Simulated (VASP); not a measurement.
# Zn2Sb3O2 (P31m) in VASP: single point with PBE

Aim: the single point of Zn2Sb3O2 with PBE.

Everything below comes from runs of VASP 6.6.1. Logs are shortened: lines on timing, memory, paths and dates and some standing lists are left out, and cuts for length are marked.

## 1. The cell of the first run

The structure is trigonal, space group P31m (No. 157). Conventional cell: a = 6.003 Å, b = 6.003 Å, c = 4.687 Å, α = 90.00°, β = 90.00°, γ = 120.00°. Zn (site symmetry 3) has 6 Sb at 3.00 to 3.01 Å and 3 Zn at 3.47 Å and 6 O at 3.80 to 3.81 Å within 4.0 Å. Within 3.3 Å of Sb (site symmetry m) lie 2 O at 2.39 to 2.40 Å and 4 Zn at 3.00 to 3.01 Å and 4 Sb at 3.26 Å. O (site symmetry 3m) has 1 O at 1.54 Å within 2.0 Å. Within 2.0 Å of O (site symmetry 3m) lie 1 O at 1.54 Å.

The cell was generated, and may not be a known phase.

## 2. Single point, PBE

Input file INCAR:

```
PREC = Accurate
ENCUT = 600
EDIFF = 1E-6
ISMEAR = 0
SIGMA = 0.2
LREAL = F
LASPH = T
NELM = 120
ALGO = Normal
ISIF = 2
LWAVE = F
LCHARG = T
GGA = PE
LELF = T
LVHAR = T
NBANDS = 34
GGA_COMPAT = F
```

Input file KPOINTS:

```
Automatic mesh
0
Gamma
  4 4 3
```

Input file POSCAR:

```
Zn2Sb3O2
1.0
    6.0033407422      0.0000000031      0.0000000000
   -3.0016703738      5.1990455888      0.0000000000
    0.0000000000      0.0000000000      4.6865462744
Zn Sb O
2 3 2
Direct
    0.3333333333      0.6666666667      1.0580207049
    0.6666666667      0.3333333333      1.0580207049
    0.6217758435      0.0000000000      0.5577330787
    0.0000000000      0.6217758435      0.5577330787
    0.3782241565      0.3782241565      0.5577330787
    0.0000000000      0.0000000000      0.3913608872
    0.0000000000      0.0000000000      0.7191119967
```

Potentials or basis: VASP PAW PBE potentials, release 64 (Zn, Sb, O).

Command:

```
> cat potpaw_PBE.64/Zn/POTCAR potpaw_PBE.64/Sb/POTCAR potpaw_PBE.64/O/POTCAR > POTCAR
> mpirun -np 1 vasp_std > vasp.out
```

OUTCAR:

```text
PREC = Accurate
   ENCUT = 600
   EDIFF = 1E-6
   ISMEAR = 0
   LREAL = F
   LASPH = T
   NELM = 120
   ISIF = 2
   GGA = PE

 ion  position               nearest neighbor table
   1  0.333  0.667  0.058-   4 3.00   3 3.00   5 3.00   4 3.01   3 3.01   5 3.01
   2  0.667  0.333  0.058-   3 3.00   4 3.00   5 3.00   3 3.01   4 3.01   5 3.01
   3  0.622  0.000  0.558-   7 2.39   6 2.40   2 3.00   1 3.00   2 3.01   1 3.01   4 3.26   5 3.26
                             4 3.26   5 3.26
   4  0.000  0.622  0.558-   7 2.39   6 2.40   1 3.00   2 3.00   1 3.01   2 3.01   5 3.26   3 3.26
                             5 3.26   3 3.26
   5  0.378  0.378  0.558-   7 2.39   6 2.40   2 3.00   1 3.00   2 3.01   1 3.01   4 3.26   4 3.26
                             3 3.26   3 3.26
   6  0.000  0.000  0.391-   7 1.54   3 2.40   5 2.40   4 2.40
   7  0.000  0.000  0.719-   6 1.54   3 2.39   5 2.39   4 2.39

  LATTYP: Found a hexagonal cell.
 ALAT       =     6.0033407422
 C/A-ratio  =     0.7806563838

  Lattice vectors:

 A1 = (   6.0033407422,   0.0000000031,   0.0000000000)
 A2 = (  -3.0016703738,   5.1990455888,   0.0000000000)
 A3 = (   0.0000000000,   0.0000000000,   4.6865462744)

Analysis of symmetry for initial positions (statically):
=====================================================================
 Subroutine PRICEL returns:
 Original cell was already a primitive cell.

 Routine SETGRP: Setting up the symmetry group for a
 hexagonal supercell.

 Subroutine GETGRP returns: Found  6 space group operations
 (whereof  6 operations were pure point group operations)
 out of a pool of 24 trial point group operations.

The static configuration has the point symmetry C_3v.

Analysis of symmetry for dynamics (positions and initial velocities):
=====================================================================
 Subroutine PRICEL returns:
 Original cell was already a primitive cell.

 Routine SETGRP: Setting up the symmetry group for a
 hexagonal supercell.

 Subroutine GETGRP returns: Found  6 space group operations
 (whereof  6 operations were pure point group operations)
 out of a pool of 24 trial point group operations.

The dynamic configuration has the point symmetry C_3v.

 Subroutine INISYM returns: Found  6 space group operations
 (whereof  6 operations are pure point group operations),
 and found     1 'primitive' translations

----------------------------------------------------------------------------------------

[... 90 lines left out ...]
   IBRION =     -1    ionic relax: 0-MD 1-quasi-New 2-CG
   NFREE  =      0    steps in history (QN), initial steepest desc. (CG)
   ISIF   =      2    stress and relaxation
   ISYM   =      2    0-nonsym 1-usesym 2-fastsym
   POTIM  = 0.5000    time-step for ionic-motion
   TEBEG  =    0.0;   TEEND  =   0.0 temperature during run
   PSTRESS=    0.0 pullay stress
   NELECT =      51.0000    total number of electrons
   NUPDOWN=      -1.0000    fix difference up-down
   EMIN   =  10.00;   EMAX   =-10.00  energy-range for DOS
   EFERMI =   0.00;   METHOD = LEGACY
   ISMEAR =     0;   SIGMA  =   0.20  broadening in eV -4-tet -1-fermi 0-gaus
   EFERMI_NEDOS =   21; number of points for ismear=-14 and -15
   IALGO  =     38    algorithm
   IMIX   =      4    mixing-type and parameters
     AMIX     =   0.40;   BMIX     =  1.00
     AMIX_MAG =   1.60;   BMIX_MAG =  1.00
  volume/ion in A,a.u.               =      20.90       141.02
  Fermi-wavevector in a.u.,A,eV,Ry     =   1.152237  2.177412 18.063768  1.327649
  Thomas-Fermi vector in A             =   2.288889
   LORBIT       =      0    0 simple, 1 ext, 2 COOP (PROOUT), +10 PAW based schemes
   GGA     = PE    functional components
   LHFCALC =     F    Hartree Fock is set to
   AEXX    =    0.0000 exact exchange contribution
   IVDW    =     0    specifies the selected vdW correction
   LEPSILON=     F    determine dielectric tensor
   LRPA    =     F    only Hartree local field effects (RPA)
 non-spin polarized calculation
 Gauss-broadening in eV      SIGMA  =   0.20
  energy-cutoff  :      600.00
  volume of cell :      146.27
 maximum number of plane-waves:      4892
   NGX = 23   NGY = 23   NGZ = 19

 number of electron      50.9999992 magnetization

 Free energy of the ion-electron system (eV)
  ---------------------------------------------------
  ext. energy  EPLUGINS =         0.00000000
  ---------------------------------------------------
  free energy    TOTEN  =       -23.39617073 eV

  energy without entropy =      -23.36893943  energy(sigma->0) =      -23.38255508

 E-fermi :   5.1065     XC(G=0):  -9.8211

 val. band max:        4.9808864511   @ k =   0.2500   0.2500   0.0000
 cond. band min:       5.2843564755   @ k =   0.5000   0.0000   0.0000
 fundamental gap:      0.3034700244
 Fermi energy:         5.1065453335

 k-point     1 :       0.0000    0.0000    0.0000
  band No.  band energies     occupation
      1     -17.2197      2.00000
      2     -10.9261      2.00000
      3      -6.2895      2.00000
      4      -4.0195      2.00000
      5      -4.0195      2.00000
      6      -2.1217      2.00000
[... 322 lines left out ...]
     33       9.4826      0.00000
     34       9.7535      0.00000

------------------------ aborting loop because EDIFF is reached ----------------------------------------

  FORCE on cell =-STRESS in cart. coord.  units (eV):
  Direction    XX          YY          ZZ          XY          YZ          ZX
  --------------------------------------------------------------------------------------
  -------------------------------------------------------------------------------------
  Total        0.3466391      0.3466391      0.1350193     -0.0000000      0.0000000     -0.0000000
  in kB        3.7968075      3.7968075      1.4788933     -0.0000000      0.0000000     -0.0000000
  external PRESSURE =       3.0241695 kB  Pullay stress =       0.0000000 kB

 VOLUME and BASIS-vectors are now :
 -----------------------------------------------------------------------------
  energy-cutoff  :      600.00
  volume of cell :      146.27
      direct lattice vectors                 reciprocal lattice vectors
     6.003340742  0.000000003  0.000000000     0.166573920  0.096171498  0.000000000
    -3.001670374  5.199045589  0.000000000    -0.000000000  0.192342995  0.000000000
     0.000000000  0.000000000  4.686546274     0.000000000  0.000000000  0.213376747

 POSITION                                       TOTAL-FORCE (eV/Angst)
 -----------------------------------------------------------------------------------
     -0.00000      3.46603      0.27192         0.000000     -0.000000     -0.004356
      3.00167      1.73302      0.27192        -0.000000      0.000000     -0.004356
      3.73273      0.00000      2.61384         0.063682      0.000000     -0.001431
     -1.86637      3.23264      2.61384        -0.031841      0.055150     -0.001431
      1.13530      1.96640      2.61384        -0.031841     -0.055150     -0.001431
      0.00000      0.00000      1.83413         0.000000      0.000000     -0.110700
      0.00000      0.00000      3.37015         0.000000      0.000000      0.123704
 -----------------------------------------------------------------------------------
    total drift:                               -0.000001     -0.000001      0.001120

  FREE ENERGIE OF THE ION-ELECTRON SYSTEM (eV)
  ---------------------------------------------------
  free  energy   TOTEN  =       -23.3961707284 eV

  energy  without entropy=      -23.3689394261  energy(sigma->0) =      -23.38255508
```

It took 66 s on 1 thread of Intel Xeon 8481C, shared host; peak memory 0.31 GiB.

Results:

```
Free energy            : -23.3962 eV
Pressure               : 0.3 GPa
Largest force          : 0.124 eV/Å
Band gap on the k mesh : zero (an odd number of electrons rules out a gap without spin polarisation)
```

Forces on the atoms (eV/Å):
```
Zn   0.000  0.000 -0.004
Zn   0.000  0.000 -0.004
Sb   0.064  0.000 -0.001
Sb  -0.032  0.055 -0.001
Sb  -0.032 -0.055 -0.001
O    0.000  0.000 -0.111
O    0.000  0.000  0.124
```

Caveat: the k points lie up to 0.45 Å⁻¹ apart, too coarse for converged energies and pressures of a metal; spin-orbit coupling is left out, which moves the levels of the heavy elements; an odd number of electrons without spin polarisation forces a metal; a magnetic or distorted state may lie lower.

The gap in the log of VASP goes by the Fermi energy; the results here count the filled bands.